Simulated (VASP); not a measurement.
# Ti2Cl (Fd-3m) in VASP: single point with PBE

Aim: the single point of Ti2Cl with PBE.

Program: VASP 6.6.1. These are calculated values, not measurements. Logs are shortened: lines on timing, memory, paths and dates and some standing lists are left out, and cuts for length are marked.

## 1. The cell of the first run

It takes space group Fd-3m (No. 227, cubic). The conventional cell has a = 7.702 Å, b = 7.702 Å, c = 7.702 Å, α = 90.00°, β = 90.00°, γ = 90.00°. Within 3.6 Å of Ti (site symmetry -3m) lie 6 Ti at 2.72 Å and 6 Cl at 3.19 Å. Within 4.2 Å of Cl (site symmetry -43m) lie 12 Ti at 3.19 Å and 4 Cl at 3.34 Å.

The cell was generated, and may not be a known phase.

## 2. Single point, PBE, collinear spin

Contents of INCAR:

```
SYSTEM = Ti2Cl
PREC = Accurate ; ENCUT = 520
EDIFF = 1E-6 ; ISMEAR = 0
SIGMA = 0.1 ; LREAL = .False.
LASPH = .True. ; NELM = 150
ALGO = Normal ; ISIF = 2
LWAVE = .False. ; LCHARG = .False.
ISPIN = 2 ; MAGMOM = 1 -1 1 -1 0 0
LORBIT = 11 ; LMAXMIX = 4
GGA = PE ; NBANDS = 44
```

Contents of KPOINTS:

```
regular mesh
0
Gamma
  4 4 4
  0 0 0
```

Contents of POSCAR:

```
Ti2Cl
1.0
    0.0000000000      3.8511610900      3.8511610900
    3.8511610900      0.0000000000      3.8511610900
    3.8511610900      3.8511610900      0.0000000000
Ti Cl
4 2
Direct
    0.6250000000      0.6250000000      0.6250000000
    0.1250000000      0.6250000000      0.6250000000
    0.6250000000      0.6250000000      0.1250000000
    0.6250000000      0.1250000000      0.6250000000
    0.0000000000      0.0000000000      0.0000000000
    0.2500000000      0.2500000000      0.2500000000
```

Potentials or basis: VASP PAW PBE potentials, release 64 (Ti_sv, Cl).

Command:

```bash
> cat potpaw_PBE.64/Ti_sv/POTCAR potpaw_PBE.64/Cl/POTCAR > POTCAR
> mpirun -np 1 vasp_std > vasp.out
```

OUTCAR:

```text
SYSTEM = Ti2Cl
   PREC = Accurate
   ENCUT = 520
   EDIFF = 1E-6
   ISMEAR = 0
   LREAL = .False.
   LASPH = .True.
   NELM = 150
   ISIF = 2
   ISPIN = 2
   LORBIT = 11
   GGA = PE

 ion  position               nearest neighbor table
   1  0.625  0.625  0.625-   2 2.72   3 2.72   4 2.72   3 2.72   4 2.72   2 2.72
   2  0.125  0.625  0.625-   1 2.72   3 2.72   4 2.72   1 2.72   3 2.72   4 2.72
   3  0.625  0.625  0.125-   1 2.72   1 2.72   2 2.72   4 2.72   4 2.72   2 2.72
   4  0.625  0.125  0.625-   1 2.72   3 2.72   1 2.72   2 2.72   3 2.72   2 2.72
   5  0.000  0.000  0.000-
   6  0.250  0.250  0.250-

  LATTYP: Found a face centered cubic cell.
 ALAT       =     7.7023221800

  Lattice vectors:

 A1 = (   0.0000000000,   3.8511610900,   3.8511610900)
 A2 = (   3.8511610900,   0.0000000000,   3.8511610900)
 A3 = (   3.8511610900,   3.8511610900,   0.0000000000)

Analysis of symmetry for initial positions (statically):
=====================================================================
 Subroutine PRICEL returns:
 Original cell was already a primitive cell.

 Routine SETGRP: Setting up the symmetry group for a
 face centered cubic supercell.

 Subroutine GETGRP returns: Found 48 space group operations
 (whereof 24 operations were pure point group operations)
 out of a pool of 48 trial point group operations.

The static configuration has the point symmetry T_d .
 The point group associated with its full space group is O_h .

Analysis of symmetry for dynamics (positions and initial velocities):
=====================================================================
 Subroutine PRICEL returns:
 Original cell was already a primitive cell.

 Routine SETGRP: Setting up the symmetry group for a
 face centered cubic supercell.

 Subroutine GETGRP returns: Found 48 space group operations
 (whereof 24 operations were pure point group operations)
 out of a pool of 48 trial point group operations.

The dynamic configuration has the point symmetry T_d .
 The point group associated with its full space group is O_h .

Analysis of structural, dynamic, and magnetic symmetry:
=====================================================================
 Subroutine PRICEL returns:
 Original cell was already a primitive cell.

 Routine SETGRP: Setting up the symmetry group for a
 face centered cubic supercell.

 Subroutine GETGRP returns: Found 16 space group operations
 (whereof  8 operations were pure point group operations)
 out of a pool of 48 trial point group operations.

The overall configuration has the point symmetry D_2d.
 The point group associated with its full space group is D_4h.

 Subroutine INISYM returns: Found 16 space group operations
 (whereof  8 operations are pure point group operations),
 and found     1 'primitive' translations

----------------------------------------------------------------------------------------

                                     Primitive cell

  volume of cell :     114.2365

  direct lattice vectors                    reciprocal lattice vectors
     0.000000000  3.851161090  3.851161090    -0.129830975  0.129830975  0.129830975
     3.851161090  0.000000000  3.851161090     0.129830975 -0.129830975  0.129830975
     3.851161090  3.851161090  0.000000000     0.129830975  0.129830975 -0.129830975

  length of vectors
     5.446364244  5.446364244  5.446364244     0.224873845  0.224873845  0.224873845

  position of ions in fractional coordinates (direct lattice)
     0.625000000  0.625000000  0.625000000
     0.125000000  0.625000000  0.625000000
     0.625000000  0.625000000  0.125000000
     0.625000000  0.125000000  0.625000000
     0.000000000  0.000000000  0.000000000
     0.250000000  0.250000000  0.250000000

  ion indices of the primitive-cell ions
   primitive index   ion index
                 1           1
                 2           2
                 3           3
                 4           4
                 5           5
                 6           6

[... 39 lines left out ...]
 -0.250000  0.500000  0.250000      4.000000
  0.250000 -0.250000  0.500000      2.000000
   k-points           NKPTS =     13   k-points in BZ     NKDIM =     13   number of bands    NBANDS=     44
   number of dos      NEDOS =    301   number of ions     NIONS =      6
   total plane-waves  NPLWV =  74088
   dimension x,y,z NGX =    42 NGY =   42 NGZ =   42
   dimension x,y,z NGXF=    84 NGYF=   84 NGZF=   84
   ions per type =               4   2
   NGX,Y,Z   is equivalent  to a cutoff of  12.82, 12.82, 12.82 a.u.
   NGXF,Y,Z  is equivalent  to a cutoff of  25.64, 25.64, 25.64 a.u.
 SYSTEM =  Ti2Cl
   PREC   = accura    normal or accurate (medium, high low for compatibility)
   ISTART =      0    job   : 0-new  1-cont  2-samecut
   ICHARG =      2    charge: 1-file 2-atom 10-const
   ISPIN  =      2    spin polarized calculation?
   LNONCOLLINEAR =      F non collinear calculations
   LSORBIT =      F    spin-orbit coupling
   LASPH  =      T    aspherical Exc in radial PAW
   ENCUT  =  520.0 eV  38.22 Ry    6.18 a.u.  10.13 10.13 10.13*2*pi/ulx,y,z
   NELM   =    150;   NELMIN=  2; NELMDL= -5     # of ELM steps
   EDIFF  = 0.1E-05   stopping-criterion for ELM
   LREAL  =      F    real-space projection
   EDIFFG = 0.1E-04   stopping-criterion for IOM
   NSW    =      0    number of steps for IOM
   IBRION =     -1    ionic relax: 0-MD 1-quasi-New 2-CG
   NFREE  =      0    steps in history (QN), initial steepest desc. (CG)
   ISIF   =      2    stress and relaxation
   ISYM   =      2    0-nonsym 1-usesym 2-fastsym
   POTIM  = 0.5000    time-step for ionic-motion
   TEBEG  =    0.0;   TEEND  =   0.0 temperature during run
   PSTRESS=    0.0 pullay stress
   NELECT =      62.0000    total number of electrons
   NUPDOWN=      -1.0000    fix difference up-down
   EMIN   =  10.00;   EMAX   =-10.00  energy-range for DOS
   EFERMI =   0.00;   METHOD = LEGACY
   ISMEAR =     0;   SIGMA  =   0.10  broadening in eV -4-tet -1-fermi 0-gaus
   EFERMI_NEDOS =   21; number of points for ismear=-14 and -15
   IALGO  =     38    algorithm
   IMIX   =      4    mixing-type and parameters
     AMIX     =   0.40;   BMIX     =  1.00
     AMIX_MAG =   1.60;   BMIX_MAG =  1.00
  volume/ion in A,a.u.               =      19.04       128.48
  Fermi-wavevector in a.u.,A,eV,Ry     =   1.335376  2.523496 24.262320  1.783230
  Thomas-Fermi vector in A             =   2.464085
   LORBIT       =     11    0 simple, 1 ext, 2 COOP (PROOUT), +10 PAW based schemes
   GGA     = PE    functional components
   LHFCALC =     F    Hartree Fock is set to
   AEXX    =    0.0000 exact exchange contribution
   IVDW    =     0    specifies the selected vdW correction
   LEPSILON=     F    determine dielectric tensor
   LRPA    =     F    only Hartree local field effects (RPA)
 spin polarized calculation
 Gauss-broadening in eV      SIGMA  =   0.10
  energy-cutoff  :      520.00
  volume of cell :      114.24
 maximum number of plane-waves:      3119
 NGX is ok and might be reduce to    42

 number of electron      62.0000014 magnetization       0.0000000

 number of electron      62.0000014 magnetization      -0.0000000

 Free energy of the ion-electron system (eV)
  ---------------------------------------------------
  ext. energy  EPLUGINS =         0.00000000
  ---------------------------------------------------
  free energy    TOTEN  =       -32.00764574 eV

  energy without entropy =      -31.98426409  energy(sigma->0) =      -31.99595491

 E-fermi :   7.4698     XC(G=0): -10.5797

 val. band max:        7.3962121904   @ k =  -0.2500   0.5000   0.2500
 cond. band min:       7.6139776705   @ k =   0.5000   0.5000   0.0000
 fundamental gap:      0.2177654801
 Fermi energy:         7.4697805983

 spin component 1

 k-point     1 :       0.0000    0.0000    0.0000
  band No.  band energies     occupation
      1     -49.3641      1.00000
      2     -49.1925      1.00000
      3     -49.1925      1.00000
      4     -49.1925      1.00000
      5     -25.9797      1.00000
      6     -25.8717      1.00000
[... 587 lines left out ...]
     42       9.3507      0.00000
     43       9.8716      0.00000
 Fermi energy:         7.4697805983

 spin component 2

 k-point     1 :       0.0000    0.0000    0.0000
  band No.  band energies     occupation
      1     -49.3641      1.00000
      2     -49.1925      1.00000
      3     -49.1925      1.00000
      4     -49.1925      1.00000
      5     -25.9797      1.00000
      6     -25.8717      1.00000
[... 587 lines left out ...]
     42       9.3507      0.00000
     43       9.8716      0.00000
 [bands above 43 left out]

------------------------ aborting loop because EDIFF is reached ----------------------------------------

  FORCE on cell =-STRESS in cart. coord.  units (eV):
  Direction    XX          YY          ZZ          XY          YZ          ZX
  --------------------------------------------------------------------------------------
  -------------------------------------------------------------------------------------
  Total        1.0427074      1.0427074      1.0429915      0.0000000     -0.0000000      0.0000000
  in kB       14.6240603     14.6240603     14.6280455      0.0000000     -0.0000000      0.0000000
  external PRESSURE =      14.6253887 kB  Pullay stress =       0.0000000 kB

 VOLUME and BASIS-vectors are now :
 -----------------------------------------------------------------------------
  energy-cutoff  :      520.00
  volume of cell :      114.24
      direct lattice vectors                 reciprocal lattice vectors
     0.000000000  3.851161090  3.851161090    -0.129830975  0.129830975  0.129830975
     3.851161090  0.000000000  3.851161090     0.129830975 -0.129830975  0.129830975
     3.851161090  3.851161090  0.000000000     0.129830975  0.129830975 -0.129830975

 POSITION                                       TOTAL-FORCE (eV/Angst)
 -----------------------------------------------------------------------------------
      4.81395      4.81395      4.81395        -0.000000     -0.000000     -0.000000
      4.81395      2.88837      2.88837         0.000000      0.000000      0.000000
      2.88837      2.88837      4.81395        -0.000000      0.000000      0.000000
      2.88837      4.81395      2.88837        -0.000000      0.000000     -0.000000
      0.00000      0.00000      0.00000        -0.000000     -0.000000     -0.000000
      1.92558      1.92558      1.92558         0.000000      0.000000      0.000000
 -----------------------------------------------------------------------------------
    total drift:                                0.000000      0.000000      0.000000

  FREE ENERGIE OF THE ION-ELECTRON SYSTEM (eV)
  ---------------------------------------------------
  free  energy   TOTEN  =       -32.0076457381 eV

  energy  without entropy=      -31.9842640907  energy(sigma->0) =      -31.99595491

 total charge

# of ion       s       p       d       tot
------------------------------------------
    1        2.244   6.040   2.067  10.352
    2        2.244   6.040   2.067  10.352
    3        2.244   6.040   2.067  10.352
    4        2.244   6.040   2.067  10.352
    5        1.645   3.362   0.000   5.008
    6        1.645   3.362   0.000   5.008
--------------------------------------------------
tot         12.269  30.885   8.269  51.423

 magnetization (x)

# of ion       s       p       d       tot
------------------------------------------
    1        0.000   0.000   0.000   0.000
    2       -0.000  -0.000  -0.000  -0.000
    3        0.000   0.000   0.000   0.000
    4       -0.000  -0.000  -0.000  -0.000
    5        0.000   0.000   0.000   0.000
    6        0.000   0.000   0.000   0.000
--------------------------------------------------
tot          0.000   0.000   0.000   0.000
```

Wall time 4.1 min (1 thread of Intel Xeon 6975P-C (Granite Rapids), shared host); peak memory 0.34 GiB.

What came out:

```yaml
Free_energy: -32.0076 eV
Pressure: 1.5 GPa
Band_gap_on_the_k_mesh: zero (filled and empty bands overlap)
Net_moment: 0.00 μB per cell
Valence_electrons_inside_the_program's_atomic_spheres: Ti 10.35; Cl 5.01
```

Levels at points of the mesh, in eV from the Fermi level:
Spin up:
```
           k point  band 29  band 30  band 31  band 32  band 33  band 34
(0.00, 0.00, 0.00)    -1.24    -0.61    -0.61     0.73     0.73     0.73
(0.50, 0.00, 0.00)    -0.65    -0.09     0.29     0.29     0.40     0.40
(0.50, 0.50, 0.00)    -0.17    -0.17     0.14     0.14     0.51     0.51
(0.00, 0.50, 0.50)    -0.17    -0.17     0.14     0.14     0.51     0.51
```
Spin down:
| k point | band 29 | band 30 | band 31 | band 32 | band 33 | band 34 |
| --- | --- | --- | --- | --- | --- | --- |
| (0.00, 0.00, 0.00) | -1.24 | -0.61 | -0.61 | 0.73 | 0.73 | 0.73 |
| (0.50, 0.00, 0.00) | -0.65 | -0.09 | 0.29 | 0.29 | 0.40 | 0.40 |
| (0.50, 0.50, 0.00) | -0.17 | -0.17 | 0.14 | 0.14 | 0.51 | 0.51 |
| (0.00, 0.50, 0.50) | -0.17 | -0.17 | 0.14 | 0.14 | 0.51 | 0.51 |

The gap in the log of VASP goes by the Fermi energy; the results here count the filled bands.